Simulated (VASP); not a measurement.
Write the native input for VASP 6.6.1 that does the following.

* Task: single point
* Functional: PBEsol
* Potentials or basis: VASP PAW PBE potentials, release 64 (Ge_d, Fe)
* Cutoff: 520 eV
* k mesh: 7 × 7 × 10
* Occupations: fermi-dirac, width 0.05 eV
* Spin: collinear spin, ferromagnetic start
* Starting moments: [0.0, 3.0, 3.0] μB
* Dipole correction: no
* Further INCAR settings: ALGO = Normal; EDIFF = 1e-06; NBANDS = 26

The structure of Fe2Ge lies in POSCAR:

```
Fe2Ge
1.0
    4.2452946954      0.0000000000      0.0000000000
   -2.1226473477      3.6765330528      0.0000000000
    0.0000000000      0.0000000000      2.6779784113
Ge Fe
1 2
Direct
    0.0000000000      0.0000000000      0.0000000000
    0.3333333333      0.6666666667      0.5000000000
    0.6666666667      0.3333333333      0.5000000000
```

One way to write it, as run:

INCAR

```
SYSTEM = Fe2Ge
  PREC = Accurate
  ENCUT = 520
  EDIFF = 1E-6
  ISMEAR = -1
  SIGMA = 0.05
  LREAL = .FALSE.
  LASPH = .TRUE.
  NELM = 150
  ALGO = Normal
  ISIF = 2
  LWAVE = .FALSE.
  LCHARG = .FALSE.
  ISPIN = 2
  MAGMOM = 0 3 3
  LORBIT = 11
  LMAXMIX = 4
  GGA = PS
  NBANDS = 26
```

KPOINTS

```
Automatic mesh
0
G
  7 7 10
  0 0 0
```

Potentials or basis: VASP PAW PBE potentials, release 64 (Ge_d, Fe).

Launch:

```console
$ cat potpaw_PBE.64/Ge_d/POTCAR potpaw_PBE.64/Fe/POTCAR > POTCAR
$ mpirun -np 1 vasp_std > vasp.out
```

Results of the run:

- Pressure: -12.5 GPa
- Net moment: 5.27 μB per cell
- Site moments: Ge +0.01; Fe +2.59 μB
- Valence electrons inside the program's atomic spheres: Ge 12.29; Fe 7.08

Caveat: the cell stands under tension; the PAW data sets were made with another functional, which shifts forces and pressure a little.

It took 2.2 min on 1 thread of Intel Xeon 8259CL, with other jobs on the host, peak memory 0.22 GiB.
